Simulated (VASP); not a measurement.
# SiO3 in VASP: further runs, part 2 of 2

VASP 6.6.1. Earlier steps stand in the parts before.

## 5. Single point, PBE

This run uses another cell than the first one, of 10.44 Å³/atom, 1.238 times its volume.

File INCAR:

```
SYSTEM = SiO3
PREC     = Accurate       ! precision mode
ENCUT    = 600            ! plane-wave cutoff, eV
EDIFF    = 1E-6           ! SCF threshold, eV
ISMEAR   = 0              ! smearing method
SIGMA    = 0.1            ! smearing width, eV
LREAL    = .False.        ! projectors in reciprocal space
LASPH    = .True.         ! aspherical terms in the spheres
NELM     = 120            ! most SCF steps
ALGO     = Normal         ! electronic algorithm
ISIF     = 2              ! what is computed and relaxed
LWAVE    = .False.        ! write WAVECAR
LCHARG   = .False.        ! write CHGCAR
GGA      = PE             ! functional
NBANDS   = 19             ! bands
GGA_COMPAT= .False.
```

File KPOINTS:

```
Automatic mesh
0
Gamma
  6 6 6
  0 0 0
```

File POSCAR:

```
SiO3
1.0
    3.4695691939      0.0000000000      0.0000000000
    0.0000000000      3.4695691939      0.0000000000
    0.0000000000      0.0000000000      3.4695691939
Si O
1 3
Direct
    0.0000000000      0.0000000000      0.0000000000
    0.0000000000      0.5000000000      0.0000000000
    0.0000000000      0.0000000000      0.5000000000
    0.5000000000      0.0000000000      0.0000000000
```

On the command line:

```bash
$ cat potpaw_PBE.64/Si/POTCAR potpaw_PBE.64/O/POTCAR > POTCAR
$ mpirun -np 1 vasp_std > vasp.out
```

Wall time 7.5 s (1 thread of Intel Xeon 6975P-C (Granite Rapids), shared host); peak memory 0.15 GiB.

Results (log left out):

* Free energy: -25.8792 eV
* Pressure: 0.0 GPa
* Band gap on the k mesh: zero (band 11 reaches 3.06 eV, above the bottom of band 12 at 1.70 eV)

Levels at points of the mesh, in eV from the Fermi level:
```tsv
k point	band 8	band 9	band 10	band 11	band 12	band 13	band 14	band 15
(0.00, 0.00, 0.00)	-0.42	-0.42	-0.22	-0.22	-0.22	6.60	9.08	14.36
(0.50, 0.00, 0.00)	-1.58	-1.58	-0.87	-0.26	-0.26	10.16	11.99	13.94
(0.50, 0.50, 0.00)	-1.57	-1.57	-1.49	-1.49	1.07	12.78	13.21	13.26
(0.50, 0.50, 0.50)	-2.48	-2.48	1.09	1.09	1.09	10.66	11.64	11.64
```

## 6. Single point, PBE

This run uses another cell than the first one, of 10.47 Å³/atom, 1.241 times its volume.

File INCAR:

```
PREC = Accurate ; ENCUT = 600
EDIFF = 1E-6 ; ISMEAR = 0
SIGMA = 0.2 ; LREAL = F
LASPH = T ; NELM = 120
ALGO = Normal ; ISIF = 2
LWAVE = F ; LCHARG = F
GGA = PE ; NBANDS = 19
GGA_COMPAT = F
```

File KPOINTS:

```
Automatic mesh
0
Gamma
  6 6 4
```

File POSCAR:

```
SiO3
1.0
    3.4753036368      0.0000000000      0.0000000000
    0.0000000000      3.4753036368      0.0000000000
    0.0000000000      0.0000000000      3.4660997315
Si O
1 3
Direct
    0.0000000000      0.0000000000      0.0000000000
    0.0000000000      0.5000000000      0.0000000000
    0.5000000000      0.0000000000      0.0000000000
    0.0000000000      0.0000000000      0.5000000000
```

Potentials or basis: VASP PAW PBE potentials, release 64 (Si, O).

On the command line:

```bash
$ cat potpaw_PBE.64/Si/POTCAR potpaw_PBE.64/O/POTCAR > POTCAR
$ mpirun -np 1 vasp_std > vasp.out
```

OUTCAR:

```text
PREC = Accurate
   ENCUT = 600
   EDIFF = 1E-6
   ISMEAR = 0
   LREAL = F
   LASPH = T
   NELM = 120
   ISIF = 2
   GGA = PE

 ion  position               nearest neighbor table
   1  0.000  0.000  0.000-   4 1.73   4 1.73   2 1.74   3 1.74   2 1.74   3 1.74
   2  0.000  0.500  0.000-   1 1.74   1 1.74
   3  0.500  0.000  0.000-   1 1.74   1 1.74
   4  0.000  0.000  0.500-   1 1.73   1 1.73

  LATTYP: Found a simple tetragonal cell.
 ALAT       =     3.4753036368
 C/A-ratio  =     0.9973516256

  Lattice vectors:

 A1 = (   3.4753036368,   0.0000000000,   0.0000000000)
 A2 = (   0.0000000000,   3.4753036368,   0.0000000000)
 A3 = (   0.0000000000,   0.0000000000,   3.4660997315)

Analysis of symmetry for initial positions (statically):
=====================================================================
 Subroutine PRICEL returns:
 Original cell was already a primitive cell.

 Routine SETGRP: Setting up the symmetry group for a
 simple tetragonal supercell.

[... 168 lines left out ...]

  energy without entropy =      -25.83941085  energy(sigma->0) =      -25.87372980

 E-fermi :   2.0886     XC(G=0): -10.1400

 val. band max:        2.0097768963   @ k =   0.1667   0.1667   0.5000
 cond. band min:       2.1715138313   @ k =   0.5000   0.3333   0.2500
 fundamental gap:      0.1617369350
 Fermi energy:         2.0885510486

 k-point     1 :       0.0000    0.0000    0.0000
  band No.  band energies     occupation
      1     -18.1926      2.00000
      2     -14.3465      2.00000
      3     -14.2731      2.00000
      4      -4.7253      2.00000
      5      -4.6581      2.00000
      6      -4.6581      2.00000
[... 505 lines left out ...]
      6      -2.2953      2.00000
[... 11 lines left out ...]
     18      18.4661      0.00000
     19      18.5121      0.00000

 [... further k-points ...]

------------------------ aborting loop because EDIFF is reached ----------------------------------------

  FORCE on cell =-STRESS in cart. coord.  units (eV):
  Direction    XX          YY          ZZ          XY          YZ          ZX
  --------------------------------------------------------------------------------------
  -------------------------------------------------------------------------------------
  Total       -0.1154257     -0.1154257     -0.1693361      0.0000000      0.0000000      0.0000000
  in kB       -4.4175999     -4.4175999     -6.4808739      0.0000000      0.0000000      0.0000000
  external PRESSURE =      -5.1053579 kB  Pullay stress =       0.0000000 kB

 VOLUME and BASIS-vectors are now :
 -----------------------------------------------------------------------------
  energy-cutoff  :      600.00
  volume of cell :       41.86
      direct lattice vectors                 reciprocal lattice vectors
     3.475303637  0.000000000  0.000000000     0.287744642  0.000000000  0.000000000
     0.000000000  3.475303637  0.000000000     0.000000000  0.287744642  0.000000000
     0.000000000  0.000000000  3.466099731     0.000000000  0.000000000  0.288508721

 POSITION                                       TOTAL-FORCE (eV/Angst)
 -----------------------------------------------------------------------------------
      0.00000      0.00000      0.00000         0.000000      0.000000      0.000000
      0.00000      1.73765      0.00000         0.000000      0.000000      0.000000
      1.73765      0.00000      0.00000         0.000000      0.000000      0.000000
      0.00000      0.00000      1.73305         0.000000      0.000000      0.000000
 -----------------------------------------------------------------------------------
    total drift:                               -0.000000      0.000000     -0.000000

  FREE ENERGIE OF THE ION-ELECTRON SYSTEM (eV)
  ---------------------------------------------------
  free  energy   TOTEN  =       -25.9080487511 eV

  energy  without entropy=      -25.8394108527  energy(sigma->0) =      -25.87372980
```

OSZICAR:

```text
N       E                     dE             d eps       ncg     rms          rms(c)
DAV:   1     0.109581114992E+03    0.10958E+03   -0.13176E+04  1140   0.121E+03
DAV:   2    -0.218504990287E+02   -0.13143E+03   -0.12839E+03  1362   0.269E+02
DAV:   3    -0.273757297899E+02   -0.55252E+01   -0.54654E+01  1570   0.529E+01
DAV:   4    -0.274101437410E+02   -0.34414E-01   -0.34405E-01  1512   0.456E+00
DAV:   5    -0.274104024150E+02   -0.25867E-03   -0.25867E-03  1446   0.370E-01    0.117E+01
DAV:   6    -0.259390197208E+02    0.14714E+01   -0.34725E+00  1319   0.138E+01    0.577E+00
DAV:   7    -0.259220023579E+02    0.17017E-01   -0.36514E-01  1436   0.432E+00    0.227E+00
DAV:   8    -0.259170657104E+02    0.49366E-02   -0.20071E-01  1377   0.280E+00    0.162E+00
DAV:   9    -0.259061241811E+02    0.10942E-01   -0.56338E-02  1291   0.164E+00    0.382E-01
DAV:  10    -0.259077866045E+02   -0.16624E-02   -0.67471E-03  1281   0.673E-01    0.273E-01
DAV:  11    -0.259079816105E+02   -0.19501E-03   -0.24996E-04  1293   0.115E-01    0.145E-01
DAV:  12    -0.259080441459E+02   -0.62535E-04   -0.47581E-05  1251   0.554E-02    0.120E-02
DAV:  13    -0.259080475018E+02   -0.33558E-05   -0.35494E-06  1361   0.154E-02    0.537E-03
DAV:  14    -0.259080487063E+02   -0.12045E-05   -0.16052E-06  1227   0.941E-03    0.544E-03
DAV:  15    -0.259080487511E+02   -0.44781E-07   -0.72298E-08  1080   0.206E-03
   1 F= -.25908049E+02 E0= -.25873730E+02  d E =-.686379E-01
```

Wall time 12 s (1 thread of Intel Xeon 6975P-C (Granite Rapids), shared host); peak memory 0.15 GiB.

Results:

| Property | Result |
| --- | --- |
| Free energy | -25.9080 eV |
| Pressure | -0.5 GPa |
| Band gap on the k mesh | zero (band 11 reaches 3.01 eV, above the bottom of band 12 at 1.67 eV) |

Stress tensor (GPa, compression positive):
```
-0.44  0.00  0.00
 0.00 -0.44  0.00
 0.00  0.00 -0.65
```

Caveat: the k points lie up to 0.45 Å⁻¹ apart.

## 7. Relaxation of cell and atoms, PBE

This run uses another cell than the first one, of 11.59 Å³/atom, 1.375 times its volume.

File INCAR:

```
  ALGO = Normal
  EDIFF = 1E-7
  EDIFFG = -0.08
  ENCUT = 600
  GGA = PE
  GGA_COMPAT = False
  IBRION = 2
  ISIF = 3
  ISMEAR = 0
  LASPH = True
  LCHARG = False
  LREAL = False
  LWAVE = False
  NELM = 120
  NELMIN = 4
  NSW = 36
  PREC = Accurate
  SIGMA = 0.2
```

File KPOINTS:

```
k-points
0
Gamma
  5 5 5
```

File POSCAR:

```
SiO3
1.0
    3.5928336100      0.0000000000      0.0000000000
    0.0000000000      3.5928336100      0.0000000000
    0.0000000000      0.0000000000      3.5928336100
Si O
1 3
Direct
    0.0000000000      0.0000000000      0.0000000000
    0.0000000000      0.5000000000      0.5000000000
    0.5000000000      0.0000000000      0.5000000000
    0.5000000000      0.5000000000      0.0000000000
```

On the command line:

```bash
$ cat potpaw_PBE.64/Si/POTCAR potpaw_PBE.64/O/POTCAR > POTCAR
$ mpirun -np 1 vasp_std > vasp.out
```

Wall time 14 s (1 thread of Intel Xeon 6975P-C (Granite Rapids), shared host); peak memory 0.16 GiB.

The run converged. Its results:

| Quantity | Value |
| --- | --- |
| Free energy | -17.4909 eV |
| Relaxed volume | 8.42 Å³/atom |
| Relaxed cell | a = 3.230 Å, b = 3.230 Å, c = 3.230 Å, α = 90.00°, β = 90.00°, γ = 90.00° |
| Space group after relaxing (to 0.05 Å) | Pm-3m (No. 221) |
| Energy gained by relaxing | 360.7 meV/atom |
| Ionic steps | 3 |
| Pressure after relaxing | -0.7 GPa |
| Band gap on the k mesh | zero (band 11 reaches 6.96 eV, above the bottom of band 12 at 6.63 eV) |

The path:
| step | energy change (eV) | largest force (eV/Å) | pressure (GPa) | volume (Å³) |
| --- | --- | --- | --- | --- |
| 1 | 0.0000 | 0.0000 | -25.83 | 46.38 |
| 2 | -1.4153 | 0.0000 | -6.32 | 34.93 |
| 3 | -1.4428 | 0.0000 | -0.67 | 33.70 |

Final structure:
```cif
data_structure
_symmetry_space_group_name_H-M 'P 1'
_symmetry_Int_Tables_number 1
_cell_length_a 3.2300
_cell_length_b 3.2300
_cell_length_c 3.2300
_cell_angle_alpha 90.000
_cell_angle_beta 90.000
_cell_angle_gamma 90.000
_cell_volume 33.70
loop_
_atom_site_label
_atom_site_type_symbol
_atom_site_fract_x
_atom_site_fract_y
_atom_site_fract_z
_atom_site_occupancy
Si1 Si 0.00000 0.00000 0.00000 1
O1 O 0.00000 0.50000 0.50000 1
O2 O 0.50000 0.00000 0.50000 1
O3 O 0.50000 0.50000 0.00000 1
```

Levels at points of the mesh, in eV from the Fermi level:
```tsv
k point	band 7	band 8	band 9	band 10	band 11	band 12	band 13	band 14	band 15
(0.00, 0.00, 0.00)	-3.15	-1.64	-1.64	-1.64	0.17	0.17	0.17	9.26	9.26
```

Caveat: the volume moved by over 15 % at a fixed basis, so the end points are rough.

## 8. Summary

```tsv
task	cell	k mesh	smearing	gap on the mesh (eV)	pressure (GPa)
single point	a = 3.231 Å, 4 atoms	5 × 5 × 5	gaussian 0.2 eV	none	-0.9
single point	a = 3.475 Å, 4 atoms	5 × 5 × 5	gaussian 0.2 eV	none	-0.3
single point	a = 3.208 Å, 4 atoms	6 × 6 × 6	gaussian 0.2 eV	none	-0.1
single point	a = 3.470 Å, 4 atoms	6 × 6 × 6	gaussian 0.1 eV	none	0.0
single point	a = 3.475, b = 3.475, c = 3.466 Å, 4 atoms	6 × 6 × 4	gaussian 0.2 eV	none	-0.5
relaxation of cell and atoms	relaxed from a = 3.593 Å, 4 atoms	5 × 5 × 5	gaussian 0.2 eV	none	-0.7
```

Alike in all rows: level PBE; potentials or basis VASP PAW PBE potentials, release 64 (Si, O); no spin polarisation; cutoff (eV) 600.

Caveats: some runs use coarse meshes; the volume moved by over 15 % at a fixed basis, so the end points are rough (some runs).

Absolute energies hang on the potentials; compare differences alone.
